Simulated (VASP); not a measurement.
# SnO2 (Fm-3m) in VASP: single point with PBE-based screened hybrid with 30 % exact exchange

Aim: the single point of SnO2 with PBE-based screened hybrid with 30 % exact exchange.

Everything below comes from runs of VASP 6.6.1. Logs are shortened: lines on timing, memory, paths and dates and some standing lists are left out, and cuts for length are marked.

### 1 The cell of the first run

The structure is cubic, space group Fm-3m (No. 225). Conventional cell: a = 5.067 Å, b = 5.067 Å, c = 5.067 Å, α = 90.00°, β = 90.00°, γ = 90.00°. Sn (site symmetry m-3m) has 8 O at 2.19 Å within 2.9 Å. Within 2.9 Å of O (site symmetry -43m) lie 4 Sn at 2.19 Å and 6 O at 2.53 Å.

### 2 Single point, PBE-based screened hybrid with 30 % exact exchange

POSCAR

```
SnO2
1.0
    0.0000000000      2.5334669704      2.5334669704
    2.5334669704      0.0000000000      2.5334669704
    2.5334669704      2.5334669704      0.0000000000
Sn O
1 2
Direct
    0.0000000000      0.0000000000      0.0000000000
    0.2500000000      0.2500000000      0.2500000000
    0.7500000000      0.7500000000      0.7500000000
```

INCAR.step1

```
PREC = Accurate
ENCUT = 1000
EDIFF = 1E-5
ISMEAR = 0
SIGMA = 0.01
LREAL = F
LASPH = T
NELM = 120
ALGO = Normal
ISIF = 2
LWAVE = T
GGA = PE
NBANDS = 20
GGA_COMPAT = F
```

INCAR.step2

```
PREC = Accurate
ENCUT = 1000
EDIFF = 1E-6
ISMEAR = 0
SIGMA = 0.01
LREAL = F
LASPH = T
NELM = 120
ALGO = Normal
ISIF = 2
LWAVE = F
LCHARG = T
GGA = PE
LHFCALC = T
AEXX = 0.3
HFSCREEN = 0.5
PRECFOCK = Normal
LELF = T
LVHAR = T
ISTART = 1
NBANDS = 20
GGA_COMPAT = F
```

KPOINTS

```
regular mesh
0
Gamma
  4 4 4
```

Potentials or basis: VASP PAW PBE potentials, release 64 (Sn_d, O_h).

Launch:

```bash
$ cat potpaw_PBE.64/Sn_d/POTCAR potpaw_PBE.64/O_h/POTCAR > POTCAR
$ cp INCAR.step1 INCAR
$ mpirun -np 1 vasp_std > vasp.out
$ cp INCAR.step2 INCAR
$ mpirun -np 1 vasp_std > vasp.out
```

OUTCAR:

```text
PREC = Accurate
   ENCUT = 1000
   EDIFF = 1E-6
   ISMEAR = 0
   LREAL = F
   LASPH = T
   NELM = 120
   ISIF = 2
   GGA = PE
   LHFCALC = T
   AEXX = 0.3
   HFSCREEN = 0.5
   PRECFOCK = Normal
   ISTART = 1

 ion  position               nearest neighbor table
   1  0.000  0.000  0.000-   3 2.19   3 2.19   3 2.19   2 2.19   3 2.19   2 2.19   2 2.19   2 2.19

   2  0.250  0.250  0.250-   1 2.19   1 2.19   1 2.19   1 2.19
   3  0.750  0.750  0.750-   1 2.19   1 2.19   1 2.19   1 2.19

  LATTYP: Found a face centered cubic cell.
 ALAT       =     5.0669339408

  Lattice vectors:

 A1 = (   0.0000000000,   2.5334669704,   2.5334669704)
 A2 = (   2.5334669704,   0.0000000000,   2.5334669704)
 A3 = (   2.5334669704,   2.5334669704,   0.0000000000)

Analysis of symmetry for initial positions (statically):
=====================================================================
 Subroutine PRICEL returns:
 Original cell was already a primitive cell.

 Routine SETGRP: Setting up the symmetry group for a
 face centered cubic supercell.

 Subroutine GETGRP returns: Found 48 space group operations
 (whereof 48 operations were pure point group operations)
 out of a pool of 48 trial point group operations.

The static configuration has the point symmetry O_h .

Analysis of symmetry for dynamics (positions and initial velocities):
=====================================================================
 Subroutine PRICEL returns:
 Original cell was already a primitive cell.

 Routine SETGRP: Setting up the symmetry group for a
 face centered cubic supercell.

 Subroutine GETGRP returns: Found 48 space group operations
 (whereof 48 operations were pure point group operations)
 out of a pool of 48 trial point group operations.

The dynamic configuration has the point symmetry O_h .

 Subroutine INISYM returns: Found 48 space group operations
 (whereof 48 operations are pure point group operations),
 and found     1 'primitive' translations

----------------------------------------------------------------------------------------

                                     Primitive cell

  volume of cell :      32.5219
[... 74 lines left out ...]
   EDIFF  = 0.1E-05   stopping-criterion for ELM
   LREAL  =      F    real-space projection
   EDIFFG = 0.1E-04   stopping-criterion for IOM
   NSW    =      0    number of steps for IOM
   IBRION =     -1    ionic relax: 0-MD 1-quasi-New 2-CG
   NFREE  =      0    steps in history (QN), initial steepest desc. (CG)
   ISIF   =      2    stress and relaxation
   ISYM   =      3    0-nonsym 1-usesym 2-fastsym
   POTIM  = 0.5000    time-step for ionic-motion
   TEBEG  =    0.0;   TEEND  =   0.0 temperature during run
   PSTRESS=    0.0 pullay stress
   NELECT =      26.0000    total number of electrons
   NUPDOWN=      -1.0000    fix difference up-down
   EMIN   =  10.00;   EMAX   =-10.00  energy-range for DOS
   EFERMI =   0.00;   METHOD = LEGACY
   ISMEAR =     0;   SIGMA  =   0.01  broadening in eV -4-tet -1-fermi 0-gaus
   EFERMI_NEDOS =   21; number of points for ismear=-14 and -15
   IALGO  =     38    algorithm
   IMIX   =      1    mixing-type and parameters
     AMIX     =   0.40;   BMIX     =  1.00
     AMIX_MAG =   1.60;   BMIX_MAG =  1.00
  volume/ion in A,a.u.               =      10.84        73.16
  Fermi-wavevector in a.u.,A,eV,Ry     =   1.519407  2.871262 31.410365  2.308597
  Thomas-Fermi vector in A             =   2.628397
   LORBIT       =      0    0 simple, 1 ext, 2 COOP (PROOUT), +10 PAW based schemes
   GGA     = PE    functional components
   LHFCALC =     T    Hartree Fock is set to
   PRECFOCK=normal    Normal, Fast or Accurate (Low or Medium for compatibility)
   ENCUT4O =  -1.0   cutoff for four orbital integrals eV
   NKREDX  =     1    reduce k-point grid by
   NKREDY  =     1    reduce k-point grid by
   NKREDZ  =     1    reduce k-point grid by
   AEXX    =    0.3000 exact exchange contribution
   HFSCREEN=    0.5000 screening length (either q_TF or 0.3 A-1)
   HFSCREENC=   0.5000 screening length for correlation (either q_TF or 0.3 A-1)
   ENCUTFOCK=  -1.0 apply spherical cutoff to Coloumb kernel
   IVDW    =     0    specifies the selected vdW correction
   LEPSILON=     F    determine dielectric tensor
   LRPA    =     F    only Hartree local field effects (RPA)
 non-spin polarized calculation
 Gauss-broadening in eV      SIGMA  =   0.01
  energy-cutoff  :     1000.00
  volume of cell :       32.52
 maximum number of plane-waves:      2346
 NGX is ok and might be reduce to    40

 number of electron      25.9999998 magnetization

 Free energy of the ion-electron system (eV)
  ---------------------------------------------------
  ext. energy  EPLUGINS =         0.00000000
  ---------------------------------------------------
  free energy    TOTEN  =       -21.70315597 eV

  energy without entropy =      -21.70315597  energy(sigma->0) =      -21.70315597

 E-fermi :   7.7606     XC(G=0):  -9.8406

 val. band max:        7.6947840402   @ k =  -0.2500   0.5000   0.2500
 cond. band min:       8.9723291796   @ k =   0.0000   0.0000   0.0000
 fundamental gap:      1.2775451394
 Fermi energy:         7.7605508089

 k-point     1 :       0.0000    0.0000    0.0000
  band No.  band energies     occupation
      1     -14.5257      2.00000
      2     -14.5257      2.00000
      3     -14.5257      2.00000
      4     -14.3246      2.00000
      5     -14.3246      2.00000
      6     -13.8274      2.00000
[... 173 lines left out ...]
     19      26.0620      0.00000
     20      27.9451      0.00000

------------------------ aborting loop because EDIFF is reached ----------------------------------------

  FORCE on cell =-STRESS in cart. coord.  units (eV):
  Direction    XX          YY          ZZ          XY          YZ          ZX
  --------------------------------------------------------------------------------------
  -------------------------------------------------------------------------------------
  Total       -0.3222127     -0.3222127     -0.3222127     -0.0000000     -0.0000000      0.0000000
  in kB      -15.8736768    -15.8736768    -15.8736768     -0.0000000     -0.0000000      0.0000000
  external PRESSURE =     -15.8736768 kB  Pullay stress =       0.0000000 kB

 VOLUME and BASIS-vectors are now :
 -----------------------------------------------------------------------------
  energy-cutoff  :     1000.00
  volume of cell :       32.52
      direct lattice vectors                 reciprocal lattice vectors
     0.000000000  2.533466970  2.533466970    -0.197358010  0.197358010  0.197358010
     2.533466970  0.000000000  2.533466970     0.197358010 -0.197358010  0.197358010
     2.533466970  2.533466970  0.000000000     0.197358010  0.197358010 -0.197358010

 POSITION                                       TOTAL-FORCE (eV/Angst)
 -----------------------------------------------------------------------------------
      0.00000      0.00000      0.00000        -0.000000     -0.000000     -0.000000
      1.26673      1.26673      1.26673        -0.000000     -0.000000     -0.000000
      3.80020      3.80020      3.80020         0.000000      0.000000      0.000000
 -----------------------------------------------------------------------------------
    total drift:                               -0.000002     -0.000002     -0.000002

  FREE ENERGIE OF THE ION-ELECTRON SYSTEM (eV)
  ---------------------------------------------------
  free  energy   TOTEN  =       -21.7031559664 eV

  energy  without entropy=      -21.7031559664  energy(sigma->0) =      -21.70315597
```

OSZICAR.step1:

```text
N       E                     dE             d eps       ncg     rms          rms(c)
DAV:   1     0.377984777666E+03    0.37798E+03   -0.20091E+04   328   0.317E+03
DAV:   2     0.383705893667E+02   -0.33961E+03   -0.32221E+03   356   0.697E+02
DAV:   3    -0.179472633564E+02   -0.56318E+02   -0.54917E+02   368   0.198E+02
DAV:   4    -0.210014088037E+02   -0.30541E+01   -0.30377E+01   364   0.466E+01
DAV:   5    -0.210569116177E+02   -0.55503E-01   -0.55491E-01   376   0.633E+00    0.112E+01
DAV:   6    -0.178717516599E+02    0.31852E+01   -0.10926E+01   492   0.555E+01    0.404E+00
DAV:   7    -0.178872033633E+02   -0.15452E-01   -0.59190E-01   336   0.573E+00    0.199E+00
DAV:   8    -0.178714968943E+02    0.15706E-01   -0.59395E-02   348   0.269E+00    0.350E-01
DAV:   9    -0.178705298076E+02    0.96709E-03   -0.68346E-03   460   0.136E+00    0.995E-02
DAV:  10    -0.178710948463E+02   -0.56504E-03   -0.16356E-03   332   0.310E-01    0.443E-02
DAV:  11    -0.178710883996E+02    0.64467E-05   -0.95547E-05   356   0.971E-02
   1 F= -.17871088E+02 E0= -.17871088E+02  d E =-.502203E-26
```

Wall time 13 min (1 thread of Intel Xeon 6975P-C (Granite Rapids), shared host); peak memory 0.36 GiB.

What came out:

- Free energy: -21.7032 eV
- Pressure: -1.6 GPa
- Band gap on the k mesh: 1.28 eV (least direct gap 2.77 eV)

Caveat: the k points lie up to 0.54 Å⁻¹ apart; the structure was generated, so it needn't be the stable form of SnO2; the PAW data sets were made with another functional, which shifts forces and pressure a little; spin-orbit coupling is left out, which moves the levels of the heavy elements. A k mesh can miss the band edges.
